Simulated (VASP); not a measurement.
Set up this calculation in VASP 6.6.1, as the native input.

```yaml
Task: single point
Functional: PBE
Potentials_or_basis: VASP PAW PBE potentials, release 64 (S)
Cutoff: 520 eV
k_mesh: 4 × 4 × 4
Occupations: fermi-dirac, width 0.026 eV
Spin: no spin polarisation
Dipole_correction: no
Further_INCAR_settings: ALGO = Normal; EDIFF = 1e-06; NBANDS = 27
```

The structure of S lies in POSCAR:

```
S
1.0
    5.3612126934      3.0952975917      1.3949463270
   -5.3612126934      3.0952975917      1.3949463270
    0.0000000000     -6.1905951835      1.3949463269
S
6
Direct
    0.2533781409      0.1438738117      0.8957576530
    0.8948741203      0.2528703057      0.1508080451
    0.1811407446      0.9404109382      0.2746661948
    0.7550473807      0.8538213019      0.1001182181
    0.0718567258      0.7338209498      0.8376593874
    0.8437025692      0.0752025607      0.7409902763
```

These files were run (other wordings do the same):

INCAR

```
  PREC = Accurate
  ENCUT = 520
  EDIFF = 1E-6
  ISMEAR = -1
  SIGMA = 0.026
  LREAL = False
  LASPH = True
  NELM = 60
  ALGO = Normal
  ISIF = 2
  LWAVE = False
  LCHARG = False
  GGA = PE
  NBANDS = 27
```

KPOINTS

```
regular mesh
0
Gamma
  4 4 4
```

Potentials or basis: VASP PAW PBE potentials, release 64 (S).

The run is started by

```bash
$ cat potpaw_PBE.64/S/POTCAR > POTCAR
$ mpirun -np 1 vasp_std > vasp.out
```

It gave:

```
Pressure               : -0.8 GPa
Largest force          : 1.162 eV/Å
Band gap on the k mesh : 1.68 eV (least direct gap 1.70 eV)
```

Caveat: the atoms stand as in a frame of molecular dynamics; this functional lacks dispersion, which holds the molecules together, so the pressure and a relaxed volume are unreliable; forces of over 1 eV/Å act on the atoms, so gaps and moduli don't describe the material at rest.

It took 86 s on 1 thread of Intel(R) Xeon(R) 6975P-C (Granite Rapids) (shared host), peak memory 0.33 GiB.
